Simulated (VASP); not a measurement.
Input of a VASP 6.6.1 run:

Contents of INCAR:

```
ALGO = Normal
EDIFF = 1E-6
ENCUT = 500
GGA = PS
GGA_COMPAT = F
ISIF = 2
ISMEAR = 0
LASPH = T
LCHARG = T
LELF = T
LREAL = F
LVHAR = T
LWAVE = F
NBANDS = 15
NELM = 120
PREC = Accurate
SIGMA = 0.05
```

Contents of KPOINTS:

```
k-points
0
Gamma
  6 6 6
```

File POSCAR:

```
CsCl
1.0
    0.0000000000      3.7908000000      3.3696000000
    3.7908000000      0.0000000000      3.3696000000
    3.7908000000      3.7908000000      0.0000000000
Cs Cl
1 1
Direct
    0.0000000000      0.0000000000      0.0000000000
    0.5000000000      0.5000000000      0.5000000000
```

Potentials or basis: VASP PAW PBE potentials, release 64 (Cs_sv, Cl).

Command:

```console
$ cat potpaw_PBE.64/Cs_sv/POTCAR potpaw_PBE.64/Cl/POTCAR > POTCAR
$ mpirun -np 1 vasp_std > vasp.out
```

Question: Predict the band gap on the k mesh.

Answer: 4.33 eV.

Question: Predict the pressure.

Answer: -1.2 GPa.

Stress tensor (GPa, compression positive):
```
-1.71  0.00  0.00
 0.00 -1.71  0.00
 0.00  0.00 -0.06
```

Caveat: the cell differs from its parent crystal (strain +0.080 along x and y, -0.040 along z); the PAW data sets were made with another functional, which shifts forces and pressure a little; spin-orbit coupling is left out, which moves the levels of the heavy elements. A k mesh can miss the band edges.

Cost: the PBEsol single point behind this (2 atoms in its input) took 30 s of wall time on one MPI rank of Intel Xeon 6975P-C (Granite Rapids). The host was shared, so the time is rough.
